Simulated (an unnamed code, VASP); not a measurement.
# Si4Se3: VASP beside the unnamed code

```
Si Se
1.0
     3.53418    2.04046    3.52265
    -3.53418    2.04046    3.52265
     0.00000   -4.08092    3.52265
Si Se
4 3
Direct
  0.50000 0.50000 0.50000
  0.00000 0.00000 0.50000
  0.50000 0.00000 0.00000
  0.00000 0.50000 0.00000
  0.50000 0.50000 0.00000
  0.00000 0.50000 0.50000
  0.50000 0.00000 0.50000
```

Alike in both runs: functional PBE; k mesh 3 × 3 × 3; occupations gaussian, width 0.2 eV; no spin polarisation.

The unnamed code relaxed the structure, and its values are those at the end. VASP's run is a single point on that final structure, the one shown.

```csv
,VASP,unnamed code
version,VASP 6.6.1,unnamed code
potentials or method,"VASP PAW PBE potentials, release 64 (Si, Se)","scalar-relativistic, plane waves, PAW"
plane-wave cutoff (eV),500,420
valence electrons in the cell,34,64
```

```tsv
	VASP	unnamed code	unnamed code less VASP
gap on the k mesh at the Fermi level (eV)	0.15	0.15	+0.002
least direct gap on the mesh (eV)	0.58	0.58	+0.002
pressure (GPa)	0.1	0.1	-0.05
```

VASP's potentials hold 34 valence electrons a cell and the unnamed code's 64, so a difference there can come from the potentials and not from the codes.

Time and hardware:

|  | VASP | unnamed code |
| --- | --- | --- |
| wall time | not given | 32 s |
| run on | 1 core | 1 thread |
| processor | Intel Xeon 8259CL | Intel Xeon at 2.5 GHz (Skylake/Cascade Lake) |
| launch command | `mpirun -np 1 vasp_std > vasp.out` | `dft run input.yaml --threads 1 --pin off --max-ram 2560MiB --backend cpu --events-out ev --progress --plain --runs-dir out` |

Each run was timed once on a host shared with other jobs, which can slow it. The unnamed code's time covers its whole relaxation, of 5 steps. The unnamed code was a development build.
